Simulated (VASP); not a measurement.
# WSe2 (v_r1.a) in VASP: single point with PBEsol+D3(BJ)

Aim: the single point of WSe2 (v_r1.a) with PBEsol+D3(BJ).

Everything below comes from runs of VASP 6.6.1. Logs are shortened: lines on timing, memory, paths and dates and some standing lists are left out, and cuts for length are marked.

**1. The cell of the first run**

The cell holds a slab with vacuum, 3 atoms: a = 3.211 Å, b = 3.211 Å, c = 24.760 Å, α = 90.00°, β = 90.00°, γ = 120.00°.

**2. Single point, PBEsol+D3(BJ)**

Contents of INCAR:

```
PREC = Accurate ; ENCUT = 400
EDIFF = 1E-6 ; ISMEAR = 0
SIGMA = 0.04 ; LREAL = False
LASPH = True ; NELM = 120
ALGO = Normal ; ISIF = 2
LWAVE = False ; LCHARG = False
LDIPOL = True ; IDIPOL = 3
DIPOL = 0.5 0.5 0.380 ; GGA = PS
IVDW = 12 ; NBANDS = 20
GGA_COMPAT = False ; NELMDL = -8
```

Contents of KPOINTS:

```
regular mesh
0
Gamma
  12 12 1
```

Contents of POSCAR:

```
WSe2
1.0
    3.2108861853      0.0000000000      0.0000000000
   -1.6054430927      2.7807090051      0.0000000000
    0.0000000000      0.0000000000     24.7600000000
Se W
2 1
Direct
    0.6666666667      0.3333333333      0.3115330558
    0.6666666667      0.3333333333      0.4480612528
    0.3333333333      0.6666666667      0.3798105365
```

Potentials or basis: VASP PAW PBE potentials, release 64 (Se, W_sv).

The run is started by

```console
cat potpaw_PBE.64/Se/POTCAR potpaw_PBE.64/W_sv/POTCAR > POTCAR
mpirun -np 1 vasp_std > vasp.out
```

OUTCAR:

```text
PREC = Accurate
   ENCUT = 400
   EDIFF = 1E-6
   ISMEAR = 0
   LREAL = False
   LASPH = True
   NELM = 120
   ISIF = 2
   GGA = PS
   IVDW = 12
   NELMDL = -8
 IVDW          = 12

 ion  position               nearest neighbor table
   1  0.667  0.333  0.312-   3 2.51   3 2.51   3 2.51
   2  0.667  0.333  0.448-   3 2.51   3 2.51   3 2.51
   3  0.333  0.667  0.380-   2 2.51   2 2.51   2 2.51   1 2.51   1 2.51   1 2.51

  LATTYP: Found a hexagonal cell.
 ALAT       =     3.2108861853
 C/A-ratio  =     7.7112667878

  Lattice vectors:

 A1 = (   3.2108861853,   0.0000000000,   0.0000000000)
 A2 = (  -1.6054430927,   2.7807090051,   0.0000000000)
 A3 = (   0.0000000000,   0.0000000000,  24.7600000000)

Analysis of symmetry for initial positions (statically):
=====================================================================
 Subroutine PRICEL returns:
 Original cell was already a primitive cell.

 Routine SETGRP: Setting up the symmetry group for a
 hexagonal supercell.

 Subroutine GETGRP returns: Found  6 space group operations
 (whereof  6 operations were pure point group operations)
 out of a pool of 24 trial point group operations.

The static configuration has the point symmetry C_3v.

Analysis of symmetry for dynamics (positions and initial velocities):
=====================================================================
 Subroutine PRICEL returns:
 Original cell was already a primitive cell.

 Routine SETGRP: Setting up the symmetry group for a
 hexagonal supercell.

 Subroutine GETGRP returns: Found  6 space group operations
 (whereof  6 operations were pure point group operations)
 out of a pool of 24 trial point group operations.

The dynamic configuration has the point symmetry C_3v.

 Subroutine INISYM returns: Found  6 space group operations
 (whereof  6 operations are pure point group operations),
 and found     1 'primitive' translations

----------------------------------------------------------------------------------------

                                     Primitive cell

  volume of cell :     221.0707

  direct lattice vectors                    reciprocal lattice vectors
     3.210886185  0.000000000  0.000000000     0.311440500  0.179810257  0.000000000
    -1.605443093  2.780709005  0.000000000     0.000000000  0.359620513  0.000000000
     0.000000000  0.000000000 24.760000000     0.000000000  0.000000000  0.040387722

  length of vectors
     3.210886185  3.210886185 24.760000000     0.359620513  0.359620513  0.040387722

  position of ions in fractional coordinates (direct lattice)
     0.666666667  0.333333333  0.311533056
     0.666666667  0.333333333  0.448061253
     0.333333333  0.666666667  0.379810537

  ion indices of the primitive-cell ions
   primitive index   ion index
                 1           1
                 2           2
                 3           3

----------------------------------------------------------------------------------------

 KPOINTS: regular mesh

Automatic generation of k-mesh.
 Grid dimensions read from file:
 generate k-points for:   12   12    1

 Generating k-lattice:

  Cartesian coordinates                     Fractional coordinates (reciprocal lattice)
     0.025953375  0.014984188  0.000000000     0.083333333  0.000000000  0.000000000
     0.000000000  0.029968376  0.000000000     0.000000000  0.083333333  0.000000000
     0.000000000  0.000000000  0.040387722     0.000000000  0.000000000  1.000000000

  Length of vectors
     0.029968376  0.029968376  0.040387722

  Shift w.r.t. Gamma in fractional coordinates (k-lattice)
     0.000000000  0.000000000  0.000000000

 Subroutine IBZKPT returns following result:
 ===========================================

 Found     19 irreducible k-points:

 Following reciprocal coordinates:
            Coordinates               Weight
  0.000000  0.000000  0.000000      1.000000
  0.083333  0.000000  0.000000      6.000000
  0.166667  0.000000  0.000000      6.000000
  0.250000  0.000000  0.000000      6.000000
  0.333333  0.000000  0.000000      6.000000
  0.416667 -0.000000  0.000000      6.000000
[... 11 lines left out ...]
  0.333333  0.250000  0.000000     12.000000
  0.333333  0.333333  0.000000      2.000000
   k-points           NKPTS =     19   k-points in BZ     NKDIM =     19   number of bands    NBANDS=     20
   number of dos      NEDOS =    301   number of ions     NIONS =      3
   total plane-waves  NPLWV =  93312
   dimension x,y,z NGX =    24 NGY =   24 NGZ =  162
   dimension x,y,z NGXF=    48 NGYF=   48 NGZF=  324
   ions per type =               2   1
   NGX,Y,Z   is equivalent  to a cutoff of  12.43, 12.43, 10.88 a.u.
   NGXF,Y,Z  is equivalent  to a cutoff of  24.85, 24.85, 21.75 a.u.
 SYSTEM =  unknown system
   PREC   = accura    normal or accurate (medium, high low for compatibility)
   ISTART =      0    job   : 0-new  1-cont  2-samecut
   ICHARG =      2    charge: 1-file 2-atom 10-const
   ISPIN  =      1    spin polarized calculation?
   LNONCOLLINEAR =      F non collinear calculations
   LSORBIT =      F    spin-orbit coupling
   LASPH  =      T    aspherical Exc in radial PAW
   ENCUT  =  400.0 eV  29.40 Ry    5.42 a.u.   5.24  5.24 40.38*2*pi/ulx,y,z
   NELM   =    120;   NELMIN=  2; NELMDL= -8     # of ELM steps
   EDIFF  = 0.1E-05   stopping-criterion for ELM
   LREAL  =      F    real-space projection
   EDIFFG = 0.1E-04   stopping-criterion for IOM
   NSW    =      0    number of steps for IOM
   IBRION =     -1    ionic relax: 0-MD 1-quasi-New 2-CG
   NFREE  =      0    steps in history (QN), initial steepest desc. (CG)
   ISIF   =      2    stress and relaxation
   ISYM   =      2    0-nonsym 1-usesym 2-fastsym
   POTIM  = 0.5000    time-step for ionic-motion
   TEBEG  =    0.0;   TEEND  =   0.0 temperature during run
   PSTRESS=    0.0 pullay stress
   NELECT =      26.0000    total number of electrons
   NUPDOWN=      -1.0000    fix difference up-down
   EMIN   =  10.00;   EMAX   =-10.00  energy-range for DOS
   EFERMI =   0.00;   METHOD = LEGACY
   ISMEAR =     0;   SIGMA  =   0.04  broadening in eV -4-tet -1-fermi 0-gaus
   EFERMI_NEDOS =   21; number of points for ismear=-14 and -15
   IALGO  =     38    algorithm
   IMIX   =      4    mixing-type and parameters
     AMIX     =   0.40;   BMIX     =  1.00
     AMIX_MAG =   1.60;   BMIX_MAG =  1.00
  volume/ion in A,a.u.               =      73.69       497.29
  Fermi-wavevector in a.u.,A,eV,Ry     =   0.802088  1.515727  8.753252  0.643346
  Thomas-Fermi vector in A             =   1.909699
   LORBIT       =      0    0 simple, 1 ext, 2 COOP (PROOUT), +10 PAW based schemes
   GGA     = PS    functional components
   LHFCALC =     F    Hartree Fock is set to
   AEXX    =    0.0000 exact exchange contribution
   IVDW    =    12    specifies the selected vdW correction
   LEPSILON=     F    determine dielectric tensor
   LRPA    =     F    only Hartree local field effects (RPA)
 non-spin polarized calculation
 Gauss-broadening in eV      SIGMA  =   0.04
  energy-cutoff  :      400.00
  volume of cell :      221.07
 maximum number of plane-waves:      4040
 NGX is ok and might be reduce to    24
   NGX = 11   NGY = 11   NGZ = 81

 dipolmoment           0.000000      0.000000     -0.000000 electrons x Angstroem

 number of electron      26.0000000 magnetization

 dipolmoment           0.000000      0.000000      0.000031 electrons x Angstroem

 Free energy of the ion-electron system (eV)
  ---------------------------------------------------
  ext. energy  EPLUGINS =         0.00000000
  ---------------------------------------------------
  free energy    TOTEN  =       -23.19981426 eV

  energy without entropy =      -23.19981426  energy(sigma->0) =      -23.19981426

 E-fermi :  -1.8674     XC(G=0):  -3.3401

 val. band max:       -2.0822004811   @ k =   0.3333   0.3333   0.0000
 cond. band min:      -0.4784014432   @ k =   0.1667   0.1667   0.0000
 fundamental gap:      1.6037990379
 Fermi energy:        -1.8674418452

 k-point     1 :       0.0000    0.0000    0.0000
  band No.  band energies     occupation
      1     -75.9509      2.00000
      2     -40.2639      2.00000
      3     -40.0481      2.00000
      4     -40.0481      2.00000
      5     -17.1789      2.00000
      6     -15.8855      2.00000
[... 12 lines left out ...]
     19       2.6879      0.00000
     20       3.1034      0.00000

 k-point     2 :       0.0833    0.0000    0.0000
  band No.  band energies     occupation
      1     -75.9499      2.00000
      2     -40.2599      2.00000
      3     -40.0689      2.00000
      4     -40.0530      2.00000
      5     -17.0625      2.00000
      6     -15.8249      2.00000
[... 12 lines left out ...]
     19       2.8350      0.00000
     20       3.2905      0.00000

 k-point     3 :       0.1667    0.0000    0.0000
  band No.  band energies     occupation
      1     -75.9471      2.00000
      2     -40.2490      2.00000
      3     -40.1254      2.00000
      4     -40.0661      2.00000
      5     -16.7275      2.00000
      6     -15.6508      2.00000
[... 12 lines left out ...]
     19       3.2506      0.00000
     20       3.7137      0.00000

 k-point     4 :       0.2500    0.0000    0.0000
  band No.  band energies     occupation
      1     -75.9434      2.00000
      2     -40.2340      2.00000
      3     -40.2016      2.00000
      4     -40.0841      2.00000
      5     -16.2195      2.00000
      6     -15.3891      2.00000
[... 314 lines left out ...]
 k-point    18 :       0.3333    0.2500    0.0000
  band No.  band energies     occupation
      1     -75.9346      2.00000
      2     -40.2986      2.00000
      3     -40.2078      2.00000
      4     -40.1985      2.00000
      5     -14.6410      2.00000
      6     -14.5868      2.00000
[... 12 lines left out ...]
     19       5.2178      0.00000
     20       6.4273      0.00000

 k-point    19 :       0.3333    0.3333    0.0000
  band No.  band energies     occupation
      1     -75.9341      2.00000
      2     -40.2742      2.00000
      3     -40.2449      2.00000
      4     -40.1965      2.00000
      5     -14.5339      2.00000
      6     -14.5277      2.00000
[... 12 lines left out ...]
     19       4.6470      0.00000
     20       6.6470      0.00000

------------------------ aborting loop because EDIFF is reached ----------------------------------------

 vacuum level on the upper side and lower side of the slab       (xc-potential included)        -0.008        -0.008

 Edisp (eV)   -0.89159

 E8    (eV) :    -0.6217

  FORCE on cell =-STRESS in cart. coord.  units (eV):
  Direction    XX          YY          ZZ          XY          YZ          ZX
  --------------------------------------------------------------------------------------
  -------------------------------------------------------------------------------------
  Total       1.01605     1.01605     0.32122    -0.00000     0.00000     0.00000
  in kB       7.36367     7.36367     2.32800    -0.00000     0.00000     0.00000
  external pressure =        5.69 kB  Pullay stress =        0.00 kB

 VOLUME and BASIS-vectors are now :
 -----------------------------------------------------------------------------
  energy-cutoff  :      400.00
  volume of cell :      221.07
      direct lattice vectors                 reciprocal lattice vectors
     3.210886185  0.000000000  0.000000000     0.311440500  0.179810257  0.000000000
    -1.605443093  2.780709005  0.000000000     0.000000000  0.359620513  0.000000000
     0.000000000  0.000000000 24.760000000     0.000000000  0.000000000  0.040387722

 POSITION                                       TOTAL-FORCE (eV/Angst)
 -----------------------------------------------------------------------------------
      1.60544      0.92690      7.71356         0.000000     -0.000000     -0.099164
      1.60544      0.92690     11.09400        -0.000000      0.000000      0.109625
     -0.00000      1.85381      9.40411        -0.000000      0.000000     -0.010460
 -----------------------------------------------------------------------------------
    total drift:                                0.000000     -0.000000      0.000046

  FREE ENERGIE OF THE ION-ELECTRON SYSTEM (eV)
  ---------------------------------------------------
  free  energy   TOTEN  =       -24.0914003666 eV

  energy  without entropy=      -24.0914003666  energy(sigma->0) =      -24.09140037

 vacuum level on the upper side and lower side of the slab         2.984         2.984
```

Run time: 70 s. Hardware: 1 thread of Intel Xeon Platinum 8375C at 2.90GHz (Ice Lake), shared host; peak memory 0.31 GiB.

What came out:

```
Free energy                : -24.0914 eV
Largest force              : 0.110 eV/Å
Band gap on the k mesh     : 1.60 eV, indirect (least direct gap 1.94 eV)
Dispersion energy per atom : -0.297 eV
```

Forces in eV/Å, atoms in the order of the input:
```
Se   0.000  0.000 -0.099
Se   0.000  0.000  0.110
W    0.000  0.000 -0.010
```

Caveat: the PAW data sets were made with another functional, which shifts forces and pressure a little; spin-orbit coupling is left out, which moves the levels of the heavy elements.
